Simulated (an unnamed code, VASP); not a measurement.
In: VASP beside the unnamed code

```
In
1.0
     5.31171    0.00000    0.00000
    -2.65586    4.60008    0.00000
     0.00000    0.00000    3.28574
In
3
Direct
  0.00000 0.00000 0.00000
  0.33333 0.66667 0.50000
  0.66667 0.33333 0.50000
```

Alike in both runs: task single point; functional r2SCAN; k mesh 8 × 8 × 11; occupations fermi-dirac, width 0.1 eV; no spin polarisation.

```csv
,VASP,unnamed code
version,VASP 6.6.1,unnamed code
potentials or method,"VASP PAW PBE potentials, release 64 (In_d)","plane waves (500 eV) with PAW, scalar-relativistic"
plane-wave cutoff (eV),520,500
valence electrons in the cell,39,39
```

```csv
,VASP,unnamed code,unnamed code less VASP
pressure (GPa),0.1,0.0,-0.04
```

VASP's potentials were made for PBE, not for r2SCAN.

Cost of the runs:

|  | VASP | unnamed code |
| --- | --- | --- |
| wall time | not given | 28 s |
| run on | 1 core | 1 thread |
| processor | Intel Xeon Platinum 8488C (Sapphire Rapids) | Intel Xeon Platinum 8259CL (Skylake/Cascade Lake) |
| launch command | `mpirun -np 1 vasp_std > vasp.out` | `dft run input.yaml --threads 1 --pin off --max-ram 3584MiB --backend cpu --events-out ev --progress --plain --runs-dir out` |

Each time is that of a single run on a shared host, so it is rough. A time includes anything else that the run computed. The unnamed code was a development build. These times show the scale of the cost.
